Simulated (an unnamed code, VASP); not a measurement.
Two plane-wave programs on NaI

POSCAR

```
NaI
1.0
    0.0000000000      3.5431916648      3.5431916648
    3.5431916648      0.0000000000      3.5431916648
    3.5431916648      3.5431916648      0.0000000000
Na I
1 1
Direct
    0.0000000000      0.0000000000      0.0000000000
    0.2500000000      0.2500000000      0.2500000000
```

INCAR.step1

```
ALGO     = Normal         # electronic algorithm
EDIFF    = 1E-4           # SCF threshold, eV
ENCUT    = 520            # plane-wave cutoff, eV
GGA      = PE             # functional
ISMEAR   = 1              # smearing method
LASPH    = T              # aspherical terms in the spheres
LCHARG   = F              # write CHGCAR
LREAL    = F              # projectors in reciprocal space
LWAVE    = T              # write WAVECAR
NBANDS   = 14             # bands
NELM     = 100            # most SCF steps
PREC     = Accurate       # precision mode
SIGMA    = 0.001          # smearing width, eV
```

INCAR.step2

```
ALGO     = Normal         # electronic algorithm
EDIFF    = 1E-6           # SCF threshold, eV
ENCUT    = 520            # plane-wave cutoff, eV
ISIF     = 2              # what is computed and relaxed
ISMEAR   = 1              # smearing method
ISTART   = 1            
LASPH    = T              # aspherical terms in the spheres
LCHARG   = F              # write CHGCAR
LMIXTAU  = T            
LREAL    = F              # projectors in reciprocal space
LWAVE    = F              # write WAVECAR
METAGGA  = R2SCAN         # meta-GGA
NBANDS   = 14             # bands
NELM     = 100            # most SCF steps
PREC     = Accurate       # precision mode
SIGMA    = 0.001          # smearing width, eV
```

File KPOINTS:

```
k-points
0
Gamma
  4 4 4
```

Input for the unnamed code:

```yaml
crystal:
  lattice:
    - [0.0, 3.5431916648, 3.5431916648]
    - [3.5431916648, 0.0, 3.5431916648]
    - [3.5431916648, 3.5431916648, 0.0]
  atoms:
    - { symbol: Na, position: [0.0, 0.0, 0.0] }
    - { symbol: I, position: [0.25, 0.25, 0.25] }
kpoints:
  mp_grid: { grid: [4, 4, 4] }
hamiltonian:
  xc: r2scan
scf:
  occupations: { method: cold, width: 0.001 }
  n_extra_bands: 4
output:
  forces: true
  stress: true
  eigenvalues: true
```

Alike in both runs: task single point; functional r2SCAN; k mesh 4 × 4 × 4; no spin polarisation.

|  | VASP | unnamed code |
| --- | --- | --- |
| version | VASP 6.6.1 | unnamed code |
| potentials or method | VASP PAW PBE potentials, release 64 (Na_pv, I) | plane waves |
| plane-wave cutoff (eV) | 520 | 500 |
| occupations | methfessel-paxton of order 1, width 0.001 eV | cold, width 0.001 eV |
| valence electrons in the cell | 14 | 26 |

|  | VASP | unnamed code | unnamed code less VASP |
| --- | --- | --- | --- |
| gap on the k mesh at the Fermi level (eV) | 4.42 | 4.42 | -0.005 |
| pressure (GPa) | -0.1 | 0.0 | +0.08 |

VASP's potentials were made for PBE, not for r2SCAN. VASP's potentials hold 14 valence electrons a cell and the unnamed code's 26, so a difference there can come from the potentials and not from the codes.

Neither program's run includes spin-orbit coupling.

How long it took:

|  | unnamed code | VASP |
| --- | --- | --- |
| wall time | 4.5 s | not given |
| run on | 4 threads | 1 core |
| processor | not recorded | Intel Xeon Platinum 8259CL (Skylake/Cascade Lake) |
| launch command | `dft run input.yaml --threads 4 --pin off --max-ram 3686MiB --backend cpu --events-out ev --progress --plain --runs-dir out` | `mpirun -np 1 vasp_std > vasp.out` |

Each time is that of a single run on a shared host, so it is rough. A run may also have computed things that aren't shown. The unnamed code was a development build. These times show the scale of the cost.
